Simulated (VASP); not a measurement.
A run of VASP 6.6.1:

The input INCAR:

```
SYSTEM = SnAs
PREC = Accurate ; ENCUT = 500
EDIFF = 1E-7 ; ISMEAR = 0
SIGMA = 0.1 ; LREAL = .False.
LASPH = .True. ; NELM = 120
ALGO = Normal ; ISIF = 3
LWAVE = .False. ; LCHARG = .False.
IBRION = 2 ; NSW = 100
EDIFFG = -0.002 ; GGA_COMPAT = .False.
NELMIN = 4
```

The input KPOINTS:

```
regular mesh
0
Gamma
  12 12 12
  0 0 0
```

The input POSCAR:

```
SnAs
1.0
    0.0000000000      2.8405000000      2.8405000000
    2.8405000000      0.0000000000      2.8405000000
    2.8405000000      2.8405000000      0.0000000000
Sn As
1 1
Direct
    0.0000000000      0.0000000000      0.0000000000
    0.5000000000      0.5000000000      0.5000000000
```

Potentials or basis: VASP PAW LDA potentials, release 64 (Sn_d, As).

Launch:

```console
$ cat potpaw_LDA.64/Sn_d/POTCAR potpaw_LDA.64/As/POTCAR > POTCAR
$ mpirun -np 1 vasp_std > vasp.out
```

Hardware: 1 thread of Intel Xeon 8481C (shared host).

Estimate the wall time of this run.

Wall time 78 s on 1 thread of Intel Xeon 8481C, with other jobs on the host, peak memory 0.18 GiB. Counts: scf iterations 27, k points 72, ion steps 3.
